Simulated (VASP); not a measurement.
A run of VASP 6.6.1:

File INCAR:

```
SYSTEM = InAs
ALGO = Normal
DIPOL = 0.5 0.5 0.500
EDIFF = 1E-7
EDIFFG = -0.03
ENCUT = 520
GGA = PE
IBRION = 2
IDIPOL = 3
ISIF = 2
ISMEAR = 0
IVDW = 12
KPAR = 2
LASPH = .True.
LCHARG = .False.
LDIPOL = .True.
LREAL = Auto
LWAVE = .False.
NELM = 80
NSW = 90
PREC = Accurate
SIGMA = 0.1
```

Contents of KPOINTS:

```
k-points
0
Gamma
  2 3 1
  0 0 0
```

Contents of POSCAR:

```
InAs
1.0
    8.6438581907      0.0000000000      0.0000000000
    0.0000000000      6.1121307423      0.0000000000
    0.0000000000      0.0000000000     22.4828936431
In As
8 8
Selective dynamics
Direct
    0.2500000000      0.5000000000      0.3558260839  F F F
    0.7500000000      0.5000000000      0.3558260839  F F F
    0.5000000000      0.0000000000      0.4519420280  F F F
    0.0000000000      0.0000000000      0.4519420280  F F F
    0.7500000000      0.5000000000      0.5480579720  T T T
    0.2500000000      0.5000000000      0.5480579720  T T T
    0.0000000000      0.0000000000      0.6441739161  T T T
    0.5000000000      0.0000000000      0.6441739161  T T T
    0.5000000000      0.2500000000      0.3558260839  F F F
    0.0000000000      0.2500000000      0.3558260839  F F F
    0.7500000000      0.7500000000      0.4519420280  F F F
    0.2500000000      0.7500000000      0.4519420280  F F F
    0.0000000000      0.2500000000      0.5480579720  T T T
    0.5000000000      0.2500000000      0.5480579720  T T T
    0.2500000000      0.7500000000      0.6441739161  T T T
    0.7500000000      0.7500000000      0.6441739161  T T T
```

Potentials or basis: VASP PAW PBE potentials, release 64 (In_d, As).

Launch:

```bash
$ cat potpaw_PBE.64/In_d/POTCAR potpaw_PBE.64/As/POTCAR > POTCAR
$ mpirun -np 4 vasp_std > vasp.out
```

Hardware: 4 MPI ranks on Intel(R) Xeon(R) 6975P-C (Granite Rapids), on a shared host.

Problem. How long does it take, and how much memory?

Solution. It took 37 min on 4 MPI ranks on Intel(R) Xeon(R) 6975P-C (Granite Rapids) (shared host), peak memory 0.73 GiB a rank. Counts: scf iterations 315, k points 4, ion steps 25.
